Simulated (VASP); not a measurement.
# Mn (Pm-3m) in VASP: notebook, part 2 of 2

VASP 6.6.1. The steps go on from the part before.

## (4) Single point, RPBE, collinear spin, ferromagnetic start (12.81 Å³/atom)

This run uses another cell than the first one, of 12.81 Å³/atom.

File INCAR:

```
PREC = Accurate ; ENCUT = 500
EDIFF = 1E-6 ; ISMEAR = -1
SIGMA = 0.05 ; LREAL = F
LASPH = T ; NELM = 200
ALGO = Normal ; ISIF = 2
LWAVE = F ; LCHARG = T
ISPIN = 2 ; MAGMOM = 0.597
LORBIT = 11 ; LMAXMIX = 4
GGA = RP ; LELF = T
LVHAR = T ; NBANDS = 16
GGA_COMPAT = F
```

File KPOINTS:

```
regular mesh
0
Gamma
  15 15 15
```

File POSCAR:

```
Mn
1.0
    2.3396191052      0.0000000000      0.0000000000
    0.0000000000      2.3396191052      0.0000000000
    0.0000000000      0.0000000000      2.3396191052
Mn
1
Direct
    0.0000000000      0.0000000000      0.0000000000
```

Potentials or basis: VASP PAW PBE potentials, release 64 (Mn_pv).

Started as:

```console
> cat potpaw_PBE.64/Mn_pv/POTCAR > POTCAR
> mpirun -np 1 vasp_std > vasp.out
```

OUTCAR:

```text
PREC = Accurate
   ENCUT = 500
   EDIFF = 1E-6
   ISMEAR = -1
   LREAL = F
   LASPH = T
   NELM = 200
   ISIF = 2
   ISPIN = 2
   LORBIT = 11
   GGA = RP

 ion  position               nearest neighbor table
   1  0.000  0.000  0.000-

  LATTYP: Found a simple cubic cell.
 ALAT       =     2.3396191052

  Lattice vectors:

 A1 = (   2.3396191052,   0.0000000000,   0.0000000000)
 A2 = (   0.0000000000,   2.3396191052,   0.0000000000)
 A3 = (   0.0000000000,   0.0000000000,   2.3396191052)

Analysis of symmetry for initial positions (statically):
=====================================================================
 Subroutine PRICEL returns:
 Original cell was already a primitive cell.

 Routine SETGRP: Setting up the symmetry group for a
 simple cubic supercell.

 Subroutine GETGRP returns: Found 48 space group operations
 (whereof 48 operations were pure point group operations)
 out of a pool of 48 trial point group operations.

The static configuration has the point symmetry O_h .

Analysis of symmetry for dynamics (positions and initial velocities):
=====================================================================
 Subroutine PRICEL returns:
 Original cell was already a primitive cell.

 Routine SETGRP: Setting up the symmetry group for a
 simple cubic supercell.

 Subroutine GETGRP returns: Found 48 space group operations
 (whereof 48 operations were pure point group operations)
 out of a pool of 48 trial point group operations.

The dynamic configuration has the point symmetry O_h .

Analysis of structural, dynamic, and magnetic symmetry:
=====================================================================
 Subroutine PRICEL returns:
 Original cell was already a primitive cell.

 Routine SETGRP: Setting up the symmetry group for a
 simple cubic supercell.

 Subroutine GETGRP returns: Found 48 space group operations
 (whereof 48 operations were pure point group operations)
 out of a pool of 48 trial point group operations.

The overall configuration has the point symmetry O_h .

 Subroutine INISYM returns: Found 48 space group operations
 (whereof 48 operations are pure point group operations),
 and found     1 'primitive' translations

----------------------------------------------------------------------------------------

                                     Primitive cell

  volume of cell :      12.8066

  direct lattice vectors                    reciprocal lattice vectors
     2.339619105  0.000000000  0.000000000     0.427420001  0.000000000  0.000000000
     0.000000000  2.339619105  0.000000000     0.000000000  0.427420001  0.000000000
     0.000000000  0.000000000  2.339619105     0.000000000  0.000000000  0.427420001

  length of vectors
     2.339619105  2.339619105  2.339619105     0.427420001  0.427420001  0.427420001

  position of ions in fractional coordinates (direct lattice)
     0.000000000  0.000000000  0.000000000

  ion indices of the primitive-cell ions
   primitive index   ion index
                 1           1

----------------------------------------------------------------------------------------

 KPOINTS: regular mesh

[... 52 lines left out ...]
   dimension x,y,z NGX =    18 NGY =   18 NGZ =   18
   dimension x,y,z NGXF=    36 NGYF=   36 NGZF=   36
   ions per type =               1
   NGX,Y,Z   is equivalent  to a cutoff of  12.79, 12.79, 12.79 a.u.
   NGXF,Y,Z  is equivalent  to a cutoff of  25.58, 25.58, 25.58 a.u.
 SYSTEM =  unknown system
   PREC   = accura    normal or accurate (medium, high low for compatibility)
   ISTART =      0    job   : 0-new  1-cont  2-samecut
   ICHARG =      2    charge: 1-file 2-atom 10-const
   ISPIN  =      2    spin polarized calculation?
   LNONCOLLINEAR =      F non collinear calculations
   LSORBIT =      F    spin-orbit coupling
   LASPH  =      T    aspherical Exc in radial PAW
   ENCUT  =  500.0 eV  36.75 Ry    6.06 a.u.   4.27  4.27  4.27*2*pi/ulx,y,z
   NELM   =    200;   NELMIN=  2; NELMDL= -5     # of ELM steps
   EDIFF  = 0.1E-05   stopping-criterion for ELM
   LREAL  =      F    real-space projection
   EDIFFG = 0.1E-04   stopping-criterion for IOM
   NSW    =      0    number of steps for IOM
   IBRION =     -1    ionic relax: 0-MD 1-quasi-New 2-CG
   NFREE  =      0    steps in history (QN), initial steepest desc. (CG)
   ISIF   =      2    stress and relaxation
   ISYM   =      2    0-nonsym 1-usesym 2-fastsym
   POTIM  = 0.5000    time-step for ionic-motion
   TEBEG  =    0.0;   TEEND  =   0.0 temperature during run
   PSTRESS=    0.0 pullay stress
   NELECT =      13.0000    total number of electrons
   NUPDOWN=      -1.0000    fix difference up-down
   EMIN   =  10.00;   EMAX   =-10.00  energy-range for DOS
   EFERMI =   0.00;   METHOD = LEGACY
   ISMEAR =    -1;   SIGMA  =   0.05  broadening in eV -4-tet -1-fermi 0-gaus
   EFERMI_NEDOS =   21; number of points for ismear=-14 and -15
   IALGO  =     38    algorithm
   IMIX   =      4    mixing-type and parameters
     AMIX     =   0.40;   BMIX     =  1.00
     AMIX_MAG =   1.60;   BMIX_MAG =  1.00
  volume/ion in A,a.u.               =      12.81        86.42
  Fermi-wavevector in a.u.,A,eV,Ry     =   1.645296  3.109159 36.830970  2.707000
  Thomas-Fermi vector in A             =   2.735117
   LORBIT       =     11    0 simple, 1 ext, 2 COOP (PROOUT), +10 PAW based schemes
   GGA     = RP    functional components
   LHFCALC =     F    Hartree Fock is set to
   AEXX    =    0.0000 exact exchange contribution
   IVDW    =     0    specifies the selected vdW correction
   LEPSILON=     F    determine dielectric tensor
   LRPA    =     F    only Hartree local field effects (RPA)
 spin polarized calculation
  energy-cutoff  :      500.00
  volume of cell :       12.81
 maximum number of plane-waves:       341
 NGX is ok and might be reduce to    18

 number of electron      12.9999963 magnetization       0.7667475

 Free energy of the ion-electron system (eV)
  ---------------------------------------------------
  ext. energy  EPLUGINS =         0.00000000
  ---------------------------------------------------
  free energy    TOTEN  =        -7.52797054 eV

  energy without entropy =       -7.51477891  energy(sigma->0) =       -7.52137472

 E-fermi :   8.6283     XC(G=0): -12.7429

 val. band max:        8.6270020542   @ k =   0.3333   0.2667   0.2667
 cond. band min:       8.6302935649   @ k =   0.4000   0.4000   0.1333
 fundamental gap:      0.0032915107
 Fermi energy:         8.6282789844

 spin component 1

 k-point     1 :       0.0000    0.0000    0.0000
  band No.  band energies     occupation
      1     -39.5535      1.00000
      2     -39.5535      1.00000
      3     -39.5535      1.00000
      4       0.9397      1.00000
      5       5.1304      1.00000
      6       5.1304      1.00000
[... 435 lines left out ...]
      5       5.9430      1.00000
      6       6.9970      1.00000
[... 8 lines left out ...]
     15      39.9183      0.00000
     16      41.6068      0.00000

 [... further k-points ...]

 spin component 2

 k-point     1 :       0.0000    0.0000    0.0000
  band No.  band energies     occupation
      1     -38.6874      1.00000
      2     -38.6874      1.00000
      3     -38.6874      1.00000
      4       1.0383      1.00000
      5       5.5415      1.00000
      6       5.5416      1.00000
[... 435 lines left out ...]
      5       6.4067      1.00000
      6       7.4608      1.00000
[... 8 lines left out ...]
     15      41.0565      0.00000
     16      41.7820      0.00000

 [... further k-points ...]

------------------------ aborting loop because EDIFF is reached ----------------------------------------

  FORCE on cell =-STRESS in cart. coord.  units (eV):
  Direction    XX          YY          ZZ          XY          YZ          ZX
  --------------------------------------------------------------------------------------
  -------------------------------------------------------------------------------------
  Total       -0.4745368     -0.4745368     -0.4745368      0.0000000      0.0000000      0.0000000
  in kB      -59.3669853    -59.3669853    -59.3669853      0.0000000      0.0000000      0.0000000
  external PRESSURE =     -59.3669853 kB  Pullay stress =       0.0000000 kB

 VOLUME and BASIS-vectors are now :
 -----------------------------------------------------------------------------
  energy-cutoff  :      500.00
  volume of cell :       12.81
      direct lattice vectors                 reciprocal lattice vectors
     2.339619105  0.000000000  0.000000000     0.427420001  0.000000000  0.000000000
     0.000000000  2.339619105  0.000000000     0.000000000  0.427420001  0.000000000
     0.000000000  0.000000000  2.339619105     0.000000000  0.000000000  0.427420001

 POSITION                                       TOTAL-FORCE (eV/Angst)
 -----------------------------------------------------------------------------------
      0.00000      0.00000      0.00000         0.000000      0.000000      0.000000
 -----------------------------------------------------------------------------------
    total drift:                               -0.000000      0.000000      0.000000

  FREE ENERGIE OF THE ION-ELECTRON SYSTEM (eV)
  ---------------------------------------------------
  free  energy   TOTEN  =        -7.5279705379 eV

  energy  without entropy=       -7.5147789055  energy(sigma->0) =       -7.52137472

 total charge

# of ion       s       p       d       tot
------------------------------------------
    1        0.399   6.275   5.197  11.871

 magnetization (x)

# of ion       s       p       d       tot
------------------------------------------
    1       -0.003  -0.007   0.776   0.767
```

OSZICAR:

```text
N       E                     dE             d eps       ncg     rms          rms(c)
DAV:   1     0.861498830430E+02    0.86150E+02   -0.69631E+03  7816   0.984E+02
DAV:   2    -0.663587889278E+01   -0.92786E+02   -0.87867E+02  8112   0.263E+02
DAV:   3    -0.860324868058E+01   -0.19674E+01   -0.19629E+01  9584   0.415E+01
DAV:   4    -0.861181555681E+01   -0.85669E-02   -0.85665E-02  9024   0.270E+00
DAV:   5    -0.861188459153E+01   -0.69035E-04   -0.69034E-04  9744   0.227E-01    0.100E+01
DAV:   6    -0.757391927626E+01    0.10380E+01   -0.25422E+00 10464   0.269E+01    0.230E+00
DAV:   7    -0.752480035700E+01    0.49119E-01   -0.19685E-01  8720   0.591E+00    0.105E+00
DAV:   8    -0.752528453308E+01   -0.48418E-03   -0.60953E-03  9080   0.652E-01    0.753E-01
DAV:   9    -0.752725237531E+01   -0.19678E-02   -0.26642E-03  9792   0.428E-01    0.210E-01
DAV:  10    -0.752769964692E+01   -0.44727E-03   -0.25833E-04 10088   0.132E-01    0.147E-01
DAV:  11    -0.752793699798E+01   -0.23735E-03   -0.37698E-04  9296   0.144E-01    0.625E-02
DAV:  12    -0.752796659434E+01   -0.29596E-04   -0.45005E-05 10256   0.622E-02    0.198E-02
DAV:  13    -0.752796910224E+01   -0.25079E-05   -0.27939E-06  8824   0.140E-02    0.680E-03
DAV:  14    -0.752797046774E+01   -0.13655E-05   -0.62224E-07  5592   0.835E-03    0.827E-04
DAV:  15    -0.752797053792E+01   -0.70180E-07   -0.51351E-08  4144   0.223E-03
   1 F= -.75279705E+01 E0= -.75213747E+01  d E =-.131916E-01  mag=     0.7668
```

stdout:

```text
POSCAR found type information on POSCAR Mn
 POSCAR found :  1 types and       1 ions
 scaLAPACK will be used
 -----------------------------------------------------------------------------
|                                                                             |
|                                                                             |
|     You enforced a specific xc type in the INCAR file but a different       |
|     I HOPE YOU KNOW WHAT YOU ARE DOING!                                     |
|                                                                             |
 -----------------------------------------------------------------------------

 LDA part: xc-table for (Slater+PW92), standard interpolation
 POSCAR, INCAR and KPOINTS ok, starting setup
 FFT: planning ... GRIDC
 FFT: planning ... GRID_SOFT
 FFT: planning ... GRID
 WAVECAR not read
 entering main loop
```

It took 41 s on 1 thread of Intel Xeon 8481C, shared host; peak memory 0.15 GiB.

Results:

```
Free energy                                           : -7.5280 eV
Pressure                                              : -5.9 GPa
Net moment                                            : 0.77 μB per cell
Site moments                                          : Mn +0.77 μB
Valence electrons inside the program's atomic spheres : Mn 11.87
```

Caveat: the cell stands under tension; the PAW data sets were made with another functional, which shifts forces and pressure a little.

## (5) Single point, RPBE, collinear spin, ferromagnetic start (13.79 Å³/atom)

This run uses another cell than the first one, of 13.79 Å³/atom.

File INCAR:

```
ALGO     = Normal         # electronic algorithm
EDIFF    = 1E-6           # SCF threshold, eV
ENCUT    = 500            # plane-wave cutoff, eV
GGA      = RP             # functional
GGA_COMPAT= False        
ISIF     = 2              # what is computed and relaxed
ISMEAR   = -1             # smearing method
ISPIN    = 2              # spin polarisation
LASPH    = True           # aspherical terms in the spheres
LCHARG   = False          # write CHGCAR
LMAXMIX  = 4              # l up to which the mixer works
LORBIT   = 11             # projections on sites
LREAL    = False          # projectors in reciprocal space
LWAVE    = False          # write WAVECAR
MAGMOM   = 0.597          # initial moments
NBANDS   = 16             # bands
NELM     = 200            # most SCF steps
PREC     = Accurate       # precision mode
SIGMA    = 0.05           # smearing width, eV
```

File KPOINTS:

```
k-points
0
Gamma
  15 15 15
```

File POSCAR:

```
Mn
1.0
    2.3981336715      0.0000000000      0.0000000000
    0.0000000000      2.3981336715      0.0000000000
    0.0000000000      0.0000000000      2.3981336715
Mn
1
Direct
    0.0000000000      0.0000000000      0.0000000000
```

Started as:

```console
> cat potpaw_PBE.64/Mn_pv/POTCAR > POTCAR
> mpirun -np 1 vasp_std > vasp.out
```

Wall time 48 s (1 thread of Intel Xeon 8481C, shared host); peak memory 0.15 GiB.

It converged, with:

```yaml
Free_energy: -7.4787 eV
Pressure: -11.4 GPa
Net_moment: 1.27 μB per cell
Site_moments: Mn +1.27 μB
Valence_electrons_inside_the_program's_atomic_spheres: Mn 11.77
```

Levels at points of the mesh, in eV from the Fermi level:
Spin up:
```tsv
k point	band 5	band 6	band 7	band 8	band 9	band 10
(0.00, 0.00, 0.00)	-3.24	-3.24	0.69	0.69	0.69	18.48
```
Spin down:
```csv
k point,band 3,band 4,band 5,band 6,band 7,band 8,band 9,band 10
"(0.00, 0.00, 0.00)",-46.91,-7.16,-2.53,-2.53,2.40,2.40,2.40,18.84
```

Caveat: the cell stands under tension; the PAW data sets were made with another functional, which shifts forces and pressure a little.

## (6) Overview

```csv
cell,gap on the mesh (eV),pressure (GPa),moment (μB)
"a = 2.309 Å, 1 atom",none,0.1,0.64
"a = 2.246 Å, 1 atom",none,18.0,0.40
"a = 2.340 Å, 1 atom",none,-5.9,0.77
"a = 2.398 Å, 1 atom",none,-11.4,1.27
```

Alike in all rows: task single point; level RPBE; potentials or basis VASP PAW PBE potentials, release 64 (Mn_pv); spin collinear, ferromagnetic start; k mesh 15 × 15 × 15; cutoff (eV) 500; smearing fermi-dirac 0.05 eV.

Caveats: the PAW data sets were made with another functional, which shifts forces and pressure a little; the cell stands under tension (at least some runs); the cell stands under pressure (at least some runs).

Total energies depend on the potentials used, so only differences within one code and one set of settings carry meaning.

The gap in the log of VASP goes by the Fermi energy; the results here count the filled bands.